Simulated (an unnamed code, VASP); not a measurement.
# Two plane-wave programs on Ga2GeO3

File INCAR:

```
PREC = Accurate
ENCUT = 600
EDIFF = 1E-6
ISMEAR = 0
SIGMA = 0.1
LREAL = False
LASPH = True
NELM = 60
ALGO = Normal
ISIF = 3
LWAVE = False
LCHARG = False
GGA = PE
IBRION = 2
NSW = 90
EDIFFG = -0.04
```

Contents of KPOINTS:

```
regular mesh
0
Gamma
  6 6 6
```

POSCAR

```
Ga2GeO3
1.0
    5.5660989337      0.0000000000      0.0000000000
   -2.7830494669      4.8203830766      0.0000000000
    0.0000000000      0.0000000000      2.7007515582
Ga Ge O
2 1 3
Direct
    0.3333333333      0.6666666667      0.0000000000
    0.6666666667      0.3333333333      0.0000000000
    0.0000000000      0.0000000000      0.0000000000
    0.5000000000      0.0000000000      0.5000000000
    0.0000000000      0.5000000000      0.5000000000
    0.5000000000      0.5000000000      0.5000000000
```

Input for the unnamed code:

```yaml
crystal:
  lattice:
    - [5.5660989337, 0.0, 0.0]
    - [-2.7830494669, 4.8203830766, 0.0]
    - [0.0, 0.0, 2.7007515582]
  atoms:
    - { symbol: Ga, position: [0.3333333333, 0.6666666667, 0.0] }
    - { symbol: Ga, position: [0.6666666667, 0.3333333333, 0.0] }
    - { symbol: Ge, position: [0.0, 0.0, 0.0] }
    - { symbol: O, position: [0.5, 0.0, 0.5] }
    - { symbol: O, position: [0.0, 0.5, 0.5] }
    - { symbol: O, position: [0.5, 0.5, 0.5] }
basis:
  ecutwfc: 420
kpoints:
  mp_grid: { grid: [6, 6, 6] }
hamiltonian:
  xc: pbe
scf:
  occupations: { method: gaussian, width: 0.1 }
  lower_state_search: "off"
output:
  forces: true
  stress: true
  eigenvalues: true
relax:
  adjacent_minimum: "off"
  f_tol: 0.04
  max_steps: 70
  cell: { stress_tol: 0.4 }
```

Change from the starting cell: species swapped into the YCo3Ni2 type (P6/mmm, No. 191).

Alike in both runs: task relaxation of cell and atoms; functional PBE; k mesh 6 × 6 × 6; occupations gaussian, width 0.1 eV; no spin polarisation.

|  | VASP | unnamed code |
| --- | --- | --- |
| version | VASP 6.6.1 | unnamed code |
| potentials or method | VASP PAW PBE potentials, release 64 (Ga_d, Ge_d, O) | scalar-relativistic, plane waves, PAW |
| plane-wave cutoff (eV) | 600 | 420 |
| valence electrons in the cell | 58 | 58 |

|  | VASP | unnamed code | unnamed code less VASP |
| --- | --- | --- | --- |
| gap on the k mesh at the Fermi level, each at its own relaxed structure (eV) | none | none | - |
| relaxed volume (Å³/atom) | 12.23 | 12.13 | -0.103 |
| relaxed length of the cell vector where the two differ most in proportion (Å) | 5.563 | 5.545 | -0.0185 |

A gap of «none» marks a metal or a gap that the smearing closes.

The k mesh is coarse, so the values compare programs but aren't converged.

How long it took:

|  | unnamed code | VASP |
| --- | --- | --- |
| wall time | 39 s | not given |
| run on | 1 thread | 1 core |
| processor | Intel Xeon at 2.5 GHz (Skylake/Cascade Lake) | Intel Xeon 6975P-C (Granite Rapids) |
| launch command | `dft run input.yaml --threads 1 --pin off --max-ram 2560MiB --backend cpu --events-out ev --progress --plain --runs-dir out` | `mpirun -np 1 vasp_std > vasp.out` |

Each run was timed once on a host shared with other jobs, which can slow it. The unnamed code's time covers its whole relaxation, of 4 steps. The unnamed code was a development build. These times show the scale of the cost.
